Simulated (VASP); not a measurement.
# Ru36C (a cell with a defect) in VASP: notebook

Ru36C (a cell with a defect) is run at these levels: PBE; tasks: single point.

Everything below comes from runs of VASP 6.6.1. Logs are shortened: lines on timing, memory, paths and dates and some standing lists are left out, and cuts for length are marked.

### 1 The cell of the first run

The cell holds a defect, 37 atoms: a = 8.168 Å, b = 8.168 Å, c = 8.574 Å, α = 90.00°, β = 90.00°, γ = 120.00°.

### 2 Single point, PBE

Input file INCAR:

```
ALGO = Normal
EDIFF = 1E-6
ENCUT = 520
GGA = PE
ISIF = 2
ISMEAR = 1
LASPH = T
LCHARG = F
LREAL = Auto
LUSENCCL = F
LWAVE = F
NBANDS = 278
NELM = 60
PREC = Accurate
SIGMA = 0.1
```

Input file KPOINTS:

```
k-points
0
Gamma
  2 2 2
```

Input file POSCAR:

```
Ru36C
1.0
    8.1680144732      0.0000000883      0.0000000000
   -4.0840073131      7.0737079881      0.0000000000
    0.0000000000      0.0000000000      8.5740128100
Ru C
36 1
Direct
    0.1091980727      0.2219377206      0.1228085936
    0.2143480956      0.0965111102      0.3689725887
    0.0956462987      0.2152479572      0.6305770956
    0.2211076436      0.1099836680      0.8767260943
    0.1085018216      0.5584994777      0.1188563689
    0.2143364171      0.4526098171      0.3689883910
    0.1094904542      0.5575286745      0.6285174131
    0.2212192223      0.4458443646      0.8767649050
    0.1084701522      0.8847560771      0.1187785293
    0.2182273238      0.7764305267      0.3774279540
    0.1095029346      0.8866763517      0.6284937087
    0.2237156284      0.7792295509      0.8744355427
    0.4449448402      0.2220334514      0.1228504776
    0.5565986288      0.1103229552      0.3711176656
    0.4517360132      0.2152275138      0.6306565712
    0.5575598435      0.1092855277      0.8808749844
    0.4451354647      0.5577816464      0.1228276474
    0.5704063110      0.4525630263      0.3689938096
    0.4517636310      0.5713175305      0.6305707388
    0.5569690803      0.4458778205      0.8767184754
    0.4424662583      0.8886200010      0.1252663233
    0.5568146160      0.7811566011      0.3710952912
    0.4477516096      0.8912597888      0.6220427841
    0.5575751138      0.7830196650      0.8807859210
    0.7783219559      0.2245064280      0.1251834329
    0.8858551374      0.1102242029      0.3710170835
    0.7756921167      0.2191837998      0.6220678099
    0.8839815408      0.1093986259      0.8807393078
    0.7820843320      0.5584369856      0.1187596039
    0.8904438901      0.4486374169      0.3774229862
    0.7802210103      0.5574394679      0.6284603511
    0.8876630660      0.4432751196      0.8743916406
    0.7784089183      0.8886215733      0.1251280724
    0.8903899341      0.7765684055      0.3775486439
    0.7756781574      0.8913647841      0.6221776232
    0.8878111104      0.7790840343      0.8743018948
    0.3330272671      0.3338906639      0.4997978956
```

Potentials or basis: VASP PAW PBE potentials, release 64 (Ru_pv, C).

On the command line:

```
cat potpaw_PBE.64/Ru_pv/POTCAR potpaw_PBE.64/C/POTCAR > POTCAR
mpirun -np 1 vasp_std > vasp.out
```

OUTCAR:

```text
EDIFF = 1E-6
   ENCUT = 520
   GGA = PE
   ISIF = 2
   ISMEAR = 1
   LASPH = T
   LREAL = Auto
   NELM = 60
   PREC = Accurate

 ion  position               nearest neighbor table
   1  0.109  0.222  0.123-  28 2.62   8 2.64   4 2.64  26 2.65   2 2.67   6 2.67  33 2.71  25 2.71
                            13 2.74  17 2.74   9 2.75   5 2.75
   2  0.214  0.097  0.369-  37 2.02   9 2.62  34 2.63  10 2.63  13 2.67   1 2.67  11 2.67  14 2.74
                            26 2.74   3 2.80  15 2.80  18 2.91   6 2.91
   3  0.096  0.215  0.631-  37 2.02  28 2.62  27 2.63  35 2.63   8 2.67   4 2.67  26 2.67   7 2.74
                            11 2.74   6 2.80   2 2.80  19 2.91  15 2.91
   4  0.221  0.110  0.877-   9 2.62   1 2.64  13 2.64  11 2.65  15 2.67   3 2.67  12 2.71  36 2.71
                             8 2.74  20 2.74  16 2.75  28 2.75
   5  0.109  0.558  0.119-  12 2.61  32 2.61   6 2.62   8 2.62   9 2.66  29 2.67  10 2.70  30 2.70
                            21 2.71  25 2.71   1 2.75  17 2.75
   6  0.214  0.453  0.369-  37 2.02   5 2.62  10 2.63  30 2.63   1 2.67  17 2.67   7 2.67  26 2.74
                            22 2.74   3 2.80  19 2.80  18 2.91   2 2.91
   7  0.109  0.558  0.629-  12 2.63  32 2.63   8 2.65  10 2.65  30 2.65   6 2.67  11 2.69  31 2.69
                             3 2.74  19 2.74  23 2.75  27 2.75
   8  0.221  0.446  0.877-   5 2.62   1 2.64  17 2.64   7 2.65  19 2.67   3 2.67  12 2.71  32 2.71
                            20 2.74   4 2.74  24 2.75  28 2.75
   9  0.108  0.885  0.119-  12 2.61  36 2.61   4 2.62   2 2.62   5 2.66  29 2.67  10 2.70  34 2.70
[... 40 lines left out ...]
                            33 2.71  25 2.71  17 2.75  13 2.75
  30  0.890  0.449  0.377-   6 2.63  18 2.63  31 2.65  27 2.65   7 2.65  10 2.68  34 2.68  25 2.68
                             5 2.70  29 2.70  14 2.75  26 2.75
  31  0.780  0.557  0.628-  36 2.63  32 2.63  20 2.65  34 2.65  30 2.65  18 2.67   7 2.69  11 2.69
                            15 2.74  19 2.74  27 2.75  35 2.75
  32  0.888  0.443  0.874-  29 2.61   5 2.61  31 2.63   7 2.63  25 2.65  27 2.68  20 2.71  28 2.71
                            16 2.71   8 2.71  36 2.74  12 2.74
  33  0.778  0.889  0.125-  24 2.61  28 2.61  26 2.63  22 2.63  36 2.65  34 2.68   1 2.71  17 2.71
                             9 2.71  29 2.71  25 2.74  21 2.74
  34  0.890  0.777  0.378-   2 2.63  18 2.63  31 2.65  11 2.65  35 2.65  10 2.68  30 2.68  33 2.68
                             9 2.70  29 2.70  22 2.74  26 2.74
  35  0.776  0.891  0.622-   3 2.63  19 2.63  22 2.65  26 2.65  34 2.65  27 2.68  23 2.68  36 2.68
                            28 2.70  24 2.70  11 2.75  31 2.75
  36  0.888  0.779  0.874-  29 2.61   9 2.61  11 2.63  31 2.63  33 2.65  35 2.68  20 2.71   4 2.71
                            24 2.71  28 2.71  32 2.74  12 2.74
  37  0.333  0.334  0.500-   3 2.02  18 2.02   2 2.02  19 2.02   6 2.02  15 2.02

  LATTYP: Found a hexagonal cell.
 ALAT       =     8.1680144732
 C/A-ratio  =     1.0497058787

  Lattice vectors:

 A1 = (   8.1680144732,   0.0000000883,   0.0000000000)
 A2 = (  -4.0840073131,   7.0737079881,   0.0000000000)
 A3 = (   0.0000000000,   0.0000000000,   8.5740128100)

Analysis of symmetry for initial positions (statically):
=====================================================================
 Subroutine PRICEL returns:
 Original cell was already a primitive cell.

 Routine SETGRP: Setting up the symmetry group for a
 hexagonal supercell.

 Subroutine GETGRP returns: Found  1 space group operations
 (whereof  1 operations were pure point group operations)
 out of a pool of 24 trial point group operations.

The static configuration has the point symmetry C_1 .

Analysis of symmetry for dynamics (positions and initial velocities):
=====================================================================
 Subroutine PRICEL returns:
 Original cell was already a primitive cell.

 Routine SETGRP: Setting up the symmetry group for a
 hexagonal supercell.

 Subroutine GETGRP returns: Found  1 space group operations
 (whereof  1 operations were pure point group operations)
 out of a pool of 24 trial point group operations.

The dynamic configuration has the point symmetry C_1 .

 Subroutine INISYM returns: Found  1 space group operations
 (whereof  1 operations are pure point group operations),
 and found     1 'primitive' translations

----------------------------------------------------------------------------------------

                                     Primitive cell

  volume of cell :     495.3906

  direct lattice vectors                    reciprocal lattice vectors
     8.168014473  0.000000088  0.000000000     0.122428773  0.070684287 -0.000000000
    -4.084007313  7.073707988  0.000000000    -0.000000002  0.141368572  0.000000000
     0.000000000  0.000000000  8.574012810     0.000000000 -0.000000000  0.116631503

  length of vectors
     8.168014473  8.168014473  8.574012810     0.141368572  0.141368572  0.116631503

  position of ions in fractional coordinates (direct lattice)
     0.109198073  0.221937721  0.122808594
     0.214348096  0.096511110  0.368972589
     0.095646299  0.215247957  0.630577096
     0.221107644  0.109983668  0.876726094
     0.108501822  0.558499478  0.118856369
     0.214336417  0.452609817  0.368988391
[... 29 lines left out ...]
     0.887811110  0.779084034  0.874301895
     0.333027267  0.333890664  0.499797896

  ion indices of the primitive-cell ions
   primitive index   ion index
                 1           1
                 2           2
                 3           3
                 4           4
                 5           5
                 6           6
[... 29 lines left out ...]
                36          36
                37          37

----------------------------------------------------------------------------------------

 KPOINTS: k-points

Automatic generation of k-mesh.
 Grid dimensions read from file:
 generate k-points for:    2    2    2

 Generating k-lattice:

  Cartesian coordinates                     Fractional coordinates (reciprocal lattice)
     0.061214387  0.035342144 -0.000000000     0.500000000 -0.000000000  0.000000000
    -0.000000001  0.070684286  0.000000000     0.000000000  0.500000000  0.000000000
     0.000000000 -0.000000000  0.058315751     0.000000000  0.000000000  0.500000000

  Length of vectors
     0.070684286  0.070684286  0.058315751

  Shift w.r.t. Gamma in fractional coordinates (k-lattice)
     0.000000000  0.000000000  0.000000000

 Subroutine IBZKPT returns following result:
 ===========================================

 Found      8 irreducible k-points:

 Following reciprocal coordinates:
            Coordinates               Weight
  0.000000  0.000000  0.000000      1.000000
  0.500000  0.000000  0.000000      1.000000
  0.000000  0.500000  0.000000      1.000000
  0.500000  0.500000  0.000000      1.000000
  0.000000  0.000000  0.500000      1.000000
  0.500000  0.000000  0.500000      1.000000
  0.000000  0.500000  0.500000      1.000000
  0.500000  0.500000  0.500000      1.000000
   k-points           NKPTS =      8   k-points in BZ     NKDIM =      8   number of bands    NBANDS=    278
   number of dos      NEDOS =    301   number of ions     NIONS =     37
   total plane-waves  NPLWV = 262144
   dimension x,y,z NGX =    64 NGY =   64 NGZ =   64
   dimension x,y,z NGXF=   128 NGYF=  128 NGZF=  128
   ions per type =              36   1
   NGX,Y,Z   is equivalent  to a cutoff of  13.03, 13.03, 12.41 a.u.
   NGXF,Y,Z  is equivalent  to a cutoff of  26.05, 26.05, 24.82 a.u.
 SYSTEM =  unknown system
   PREC   = accura    normal or accurate (medium, high low for compatibility)
   ISTART =      0    job   : 0-new  1-cont  2-samecut
   ICHARG =      2    charge: 1-file 2-atom 10-const
   ISPIN  =      1    spin polarized calculation?
   LNONCOLLINEAR =      F non collinear calculations
   LSORBIT =      F    spin-orbit coupling
   LASPH  =      T    aspherical Exc in radial PAW
   ENCUT  =  520.0 eV  38.22 Ry    6.18 a.u.  15.19 15.19 15.94*2*pi/ulx,y,z
   NELM   =     60;   NELMIN=  2; NELMDL= -5     # of ELM steps
   EDIFF  = 0.1E-05   stopping-criterion for ELM
   LREAL  =      T    real-space projection
   EDIFFG = 0.1E-04   stopping-criterion for IOM
   NSW    =      0    number of steps for IOM
   IBRION =     -1    ionic relax: 0-MD 1-quasi-New 2-CG
   NFREE  =      0    steps in history (QN), initial steepest desc. (CG)
   ISIF   =      2    stress and relaxation
   ISYM   =      2    0-nonsym 1-usesym 2-fastsym
   POTIM  = 0.5000    time-step for ionic-motion
   TEBEG  =    0.0;   TEEND  =   0.0 temperature during run
   PSTRESS=    0.0 pullay stress
   NELECT =     508.0000    total number of electrons
   NUPDOWN=      -1.0000    fix difference up-down
   EMIN   =  10.00;   EMAX   =-10.00  energy-range for DOS
   EFERMI =   0.00;   METHOD = LEGACY
   ISMEAR =     1;   SIGMA  =   0.10  broadening in eV -4-tet -1-fermi 0-gaus
   EFERMI_NEDOS =   21; number of points for ismear=-14 and -15
   IALGO  =     38    algorithm
   IMIX   =      4    mixing-type and parameters
     AMIX     =   0.40;   BMIX     =  1.00
     AMIX_MAG =   1.60;   BMIX_MAG =  1.00
  volume/ion in A,a.u.               =      13.39        90.35
  Fermi-wavevector in a.u.,A,eV,Ry     =   1.650872  3.119696 37.081038  2.725379
  Thomas-Fermi vector in A             =   2.739748
   LORBIT       =      0    0 simple, 1 ext, 2 COOP (PROOUT), +10 PAW based schemes
   GGA     = PE    functional components
   LHFCALC =     F    Hartree Fock is set to
   AEXX    =    0.0000 exact exchange contribution
   IVDW    =     0    specifies the selected vdW correction
   LEPSILON=     F    determine dielectric tensor
   LRPA    =     F    only Hartree local field effects (RPA)
 non-spin polarized calculation
 Methfessel and Paxton  Order N= 1 SIGMA  =   0.10
  energy-cutoff  :      520.00
  volume of cell :      495.39
 maximum number of plane-waves:     13352
 NGX is ok and might be reduce to    64

 number of electron     508.0000007 magnetization

 Free energy of the ion-electron system (eV)
  ---------------------------------------------------
  ext. energy  EPLUGINS =         0.00000000
  ---------------------------------------------------
  free energy    TOTEN  =      -338.40010686 eV

  energy without entropy =     -338.39761538  energy(sigma->0) =     -338.39927637

 E-fermi :  13.0143     XC(G=0): -14.0950

 val. band max:       13.0050023986   @ k =   0.0000   0.0000   0.5000
 cond. band min:      13.0326082704   @ k =   0.0000   0.5000   0.5000
 fundamental gap:      0.0276058718
 Fermi energy:        13.0143458234

 k-point     1 :       0.0000    0.0000    0.0000
  band No.  band energies     occupation
      1     -30.8798      2.00000
      2     -30.6875      2.00000
      3     -30.6871      2.00000
      4     -30.6788      2.00000
      5     -30.6785      2.00000
      6     -30.6724      2.00000
[... 2141 lines left out ...]
    265      13.3030     -0.00035
    266      13.3542     -0.00002
 [bands above 266 left out]

------------------------ aborting loop because EDIFF is reached ----------------------------------------

  FORCE on cell =-STRESS in cart. coord.  units (eV):
  Direction    XX          YY          ZZ          XY          YZ          ZX
  --------------------------------------------------------------------------------------
  -------------------------------------------------------------------------------------
  Total       22.4107915     22.4220441      9.6677612      0.0016180     -0.0018910     -0.0086515
  in kB       72.4803063     72.5166993     31.2671818      0.0052329     -0.0061159     -0.0279805
  external PRESSURE =      58.7547291 kB  Pullay stress =       0.0000000 kB

 VOLUME and BASIS-vectors are now :
 -----------------------------------------------------------------------------
  energy-cutoff  :      520.00
  volume of cell :      495.39
      direct lattice vectors                 reciprocal lattice vectors
     8.168014473  0.000000088  0.000000000     0.122428773  0.070684287 -0.000000000
    -4.084007313  7.073707988  0.000000000    -0.000000002  0.141368572  0.000000000
     0.000000000  0.000000000  8.574012810     0.000000000 -0.000000000  0.116631503

 POSITION                                       TOTAL-FORCE (eV/Angst)
 -----------------------------------------------------------------------------------
     -0.01446      1.56992      1.05296         0.009670      0.007055     -0.004007
      1.35665      0.68269      3.16358         0.001107     -0.016966     -0.003844
     -0.09783      1.52260      5.40658        -0.009015     -0.009966      0.008480
      1.35684      0.77799      7.51706        -0.004739      0.016727      0.005872
     -1.39467      3.95066      1.01908         0.004758     -0.007537     -0.008763
     -0.09776      3.20163      3.16371        -0.004659      0.004626     -0.008082
[... 29 lines left out ...]
      4.06987      5.51101      7.49628        -0.013335      0.010946      0.006014
      1.35656      2.36185      4.28527         0.001702     -0.005528     -0.000856
 -----------------------------------------------------------------------------------
    total drift:                                0.007999      0.010976     -0.000156

  FREE ENERGIE OF THE ION-ELECTRON SYSTEM (eV)
  ---------------------------------------------------
  free  energy   TOTEN  =      -338.4001068583 eV

  energy  without entropy=     -338.3976153826  energy(sigma->0) =     -338.39927637
```

Wall time 8.8 min (1 × NVIDIA H100 80GB with 1 thread of AMD EPYC 7R13 (Zen 3), shared host); peak memory 1.9 GiB.

Results:

| Property | Result |
| --- | --- |
| Free energy | -338.4001 eV |
| Pressure | 5.9 GPa |
| Largest force | 0.020 eV/Å |
| Band gap on the k mesh | zero (bands 254 and 255 overlap by 0.30 eV) |

Forces on the atoms (eV/Å):
```
Ru   0.010  0.007 -0.004
Ru   0.001 -0.017 -0.004
Ru  -0.009 -0.010  0.008
Ru  -0.005  0.017  0.006
Ru   0.005 -0.008 -0.009
Ru  -0.005  0.005 -0.008
Ru  -0.002 -0.002 -0.002
Ru   0.003 -0.008  0.006
Ru   0.000  0.005  0.002
Ru  -0.002  0.009  0.005
Ru  -0.004  0.006 -0.003
Ru   0.000 -0.003 -0.001
Ru  -0.009  0.002 -0.005
Ru   0.004  0.001 -0.004
Ru   0.014 -0.009 -0.001
Ru  -0.003  0.006 -0.008
Ru  -0.012 -0.011 -0.002
Ru   0.017  0.009 -0.006
Ru   0.000  0.015  0.009
Ru  -0.015 -0.009  0.003
Ru  -0.004 -0.005 -0.004
Ru  -0.008 -0.007 -0.002
Ru   0.006  0.002  0.001
Ru   0.003 -0.004  0.001
Ru   0.006  0.001  0.000
Ru   0.000  0.009  0.006
Ru   0.000 -0.005  0.000
Ru   0.003  0.001  0.006
Ru   0.003  0.000  0.005
Ru  -0.005  0.004  0.006
Ru  -0.002  0.003 -0.001
Ru   0.012 -0.002  0.001
Ru   0.001 -0.001  0.000
Ru   0.003 -0.003 -0.001
Ru   0.005 -0.004 -0.005
Ru  -0.013  0.011  0.006
C    0.002 -0.006 -0.001
```

Stress tensor (GPa, compression positive):
```
7.25 0.00 0.00
0.00 7.25 0.00
0.00 0.00 3.13
```

Levels at points of the mesh, in eV from the Fermi level:
| k point | band 250 | band 251 | band 252 | band 253 | band 254 | band 255 | band 256 | band 257 |
| --- | --- | --- | --- | --- | --- | --- | --- | --- |
| (0.00, 0.00, 0.00) | -0.09 | -0.09 | 0.13 | 0.19 | 0.19 | 0.21 | 0.21 | 0.22 |
| (0.50, 0.00, 0.00) | -0.55 | -0.40 | 0.03 | 0.05 | 0.07 | 0.14 | 0.16 | 0.18 |
| (0.00, 0.50, 0.00) | -0.55 | -0.40 | 0.03 | 0.05 | 0.07 | 0.15 | 0.16 | 0.18 |
| (0.50, 0.50, 0.00) | -0.55 | -0.40 | 0.03 | 0.05 | 0.06 | 0.14 | 0.16 | 0.18 |
| (0.00, 0.00, 0.50) | -0.24 | -0.24 | -0.23 | -0.23 | -0.17 | -0.03 | -0.03 | -0.01 |
| (0.50, 0.00, 0.50) | -0.22 | -0.21 | -0.18 | -0.11 | -0.11 | -0.11 | -0.04 | 0.02 |
| (0.00, 0.50, 0.50) | -0.23 | -0.21 | -0.18 | -0.12 | -0.11 | -0.11 | -0.04 | 0.02 |
| (0.50, 0.50, 0.50) | -0.23 | -0.21 | -0.18 | -0.11 | -0.11 | -0.11 | -0.04 | 0.02 |

Caveat: the k points lie up to 0.44 Å⁻¹ apart.

(Part 1 of 2 ends here.)

The gap in the log of VASP goes by the Fermi energy; the results here count the filled bands.